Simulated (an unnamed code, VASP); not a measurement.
One calculation of BiSb4, two programs

File INCAR:

```
SYSTEM = BiSb4
ALGO     = Normal         ! electronic algorithm
EDIFF    = 1E-6           ! SCF threshold, eV
EDIFFG   = -0.08          ! ionic threshold
ENCUT    = 600            ! plane-wave cutoff, eV
GGA      = PE             ! functional
IBRION   = 2              ! ionic algorithm
ISIF     = 3              ! what is computed and relaxed
ISMEAR   = 0              ! smearing method
LASPH    = .True.         ! aspherical terms in the spheres
LCHARG   = .False.        ! write CHGCAR
LREAL    = .False.        ! projectors in reciprocal space
LWAVE    = .False.        ! write WAVECAR
NELM     = 100            ! most SCF steps
NSW      = 36             ! ionic steps
PREC     = Accurate       ! precision mode
SIGMA    = 0.2            ! smearing width, eV
```

KPOINTS

```
k-points
0
Gamma
  4 4 4
  0 0 0
```

POSCAR

```
BiSb4
1.0
    2.5479886600      1.4710819400      6.5655221200
   -2.5479886600      1.4710819400      6.5655221200
    0.0000000000     -2.9421638800      6.5655221200
Sb Bi
4 1
Direct
    0.1992198500      0.1992198500      0.1992198500
    0.8007801500      0.8007801500      0.8007801500
    0.6531836500      0.6531836500      0.6531836500
    0.3468163500      0.3468163500      0.3468163500
    0.5000000000      0.5000000000      0.5000000000
```

Input for the unnamed code:

```yaml
crystal:
  lattice:
    - [2.54798866, 1.47108194, 6.56552212]
    - [-2.54798866, 1.47108194, 6.56552212]
    - [0.0, -2.94216388, 6.56552212]
  atoms:
    - { symbol: Sb, position: [0.19921985, 0.19921985, 0.19921985] }
    - { symbol: Sb, position: [0.80078015, 0.80078015, 0.80078015] }
    - { symbol: Sb, position: [0.65318365, 0.65318365, 0.65318365] }
    - { symbol: Sb, position: [0.34681635, 0.34681635, 0.34681635] }
    - { symbol: Bi, position: [0.5, 0.5, 0.5] }
basis:
  ecutwfc: 420
kpoints:
  mp_grid: { grid: [4, 4, 4] }
hamiltonian:
  xc: pbe
scf:
  occupations: { method: gaussian, width: 0.2 }
  lower_state_search: "off"
output:
  forces: true
  stress: true
  eigenvalues: true
relax:
  adjacent_minimum: "off"
  f_tol: 0.08
  max_steps: 16
  cell: { stress_tol: 0.8 }
```

Alike in both runs: task relaxation of cell and atoms; functional PBE; k mesh 4 × 4 × 4; occupations gaussian, width 0.2 eV; no spin polarisation.

```csv
,VASP,unnamed code
version,VASP 6.6.1,unnamed code
potentials or method,"VASP PAW PBE potentials, release 64 (Sb, Bi_d)","scalar-relativistic, plane waves, PAW"
plane-wave cutoff (eV),600,420
valence electrons in the cell,35,75
```

```csv
,VASP,unnamed code,unnamed code less VASP
"gap on the k mesh at the Fermi level, each at its own relaxed structure (eV)",none,none,-
relaxed volume (Å³/atom),37.51,37.34,-0.166
relaxed length of the cell vector where the two differ most in proportion (Å),8.209,8.160,-0.0494
```

A gap of «none» marks a metal or a gap that the smearing closes. VASP's potentials hold 35 valence electrons a cell and the unnamed code's 75, so a difference there can come from the potentials and not from the codes.

The k mesh is coarse, so the values compare programs but aren't converged. Neither program's run includes spin-orbit coupling. Noted on VASP's run: the volume moved by over 15 %.

How long it took:

- unnamed code: 45 s of wall time on 1 thread of an Arm Neoverse V2, started by `dft run input.yaml --threads 1 --pin off --max-ram 2560MiB --backend cpu --events-out ev --progress --plain --runs-dir out`.

Each run was timed once on a shared host, so it is rough. The unnamed code's time covers its whole relaxation, of 9 steps. The unnamed code was a development build. These times show the scale of the cost.
